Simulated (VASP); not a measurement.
Wanted: the native input for a VASP 6.6.1 run.

```yaml
Task: single point
Functional: r2SCAN
Potentials_or_basis: VASP PAW PBE potentials, release 64 (Bi_d, Te)
Cutoff: 520 eV
k_mesh: 14 × 14 × 14
Occupations: gaussian, width 0.15 eV
Spin: no spin polarisation
Dipole_correction: no
Further_INCAR_settings: ALGO = Normal; EDIFF = 1e-06; NBANDS = 18
```

BiTe:

```
Bi Te
1.0
     0.00000    3.23500    3.33205
     3.23500    0.00000    3.33205
     3.23500    3.23500    0.00000
Bi Te
1 1
Cartesian
  0.0000 0.0000 0.0000
  3.2350 3.2350 3.3321
```

This cell differs from its parent crystal: strain +0.000 along x and y, +0.030 along z.

The input as run:

POSCAR

```
BiTe
1.0
    0.0000000000      3.2350000000      3.3320500000
    3.2350000000      0.0000000000      3.3320500000
    3.2350000000      3.2350000000      0.0000000000
Bi Te
1 1
Direct
    0.0000000000      0.0000000000      0.0000000000
    0.5000000000      0.5000000000      0.5000000000
```

INCAR.step1

```
PREC = Accurate
ENCUT = 520
ISMEAR = 0
SIGMA = 0.15
LREAL = F
LASPH = T
NELM = 60
NBANDS = 18
GGA = PE
ALGO = Normal
EDIFF = 1E-4
LWAVE = T
LCHARG = F
```

INCAR.step2

```
PREC = Accurate
ENCUT = 520
EDIFF = 1E-6
ISMEAR = 0
SIGMA = 0.15
LREAL = F
LASPH = T
NELM = 60
ALGO = Normal
ISIF = 2
LWAVE = F
LCHARG = F
METAGGA = R2SCAN
LMIXTAU = T
NBANDS = 18
ISTART = 1
```

KPOINTS

```
Automatic mesh
0
Gamma
  14 14 14
```

Potentials or basis: VASP PAW PBE potentials, release 64 (Bi_d, Te).

Command:

```sh
$ cat potpaw_PBE.64/Bi_d/POTCAR potpaw_PBE.64/Te/POTCAR > POTCAR
$ cp INCAR.step1 INCAR
$ mpirun -np 1 vasp_std > vasp.out
$ cp INCAR.step2 INCAR
$ mpirun -np 1 vasp_std > vasp.out
```

It gave:

- Pressure: -1.4 GPa
- Band gap on the k mesh: zero (an odd number of electrons rules out a gap without spin polarisation)

Caveat: the cell differs from its parent crystal (strain +0.000 along x and y, +0.030 along z); the PAW data sets were made with another functional, which shifts forces and pressure a little; spin-orbit coupling is left out, which moves the levels of the heavy elements; an odd number of electrons without spin polarisation forces a metal; a magnetic or distorted state may lie lower.

It took 8 min on 1 thread of Intel(R) Xeon(R) 6975P-C (Granite Rapids), on a shared host, peak memory 0.44 GiB.
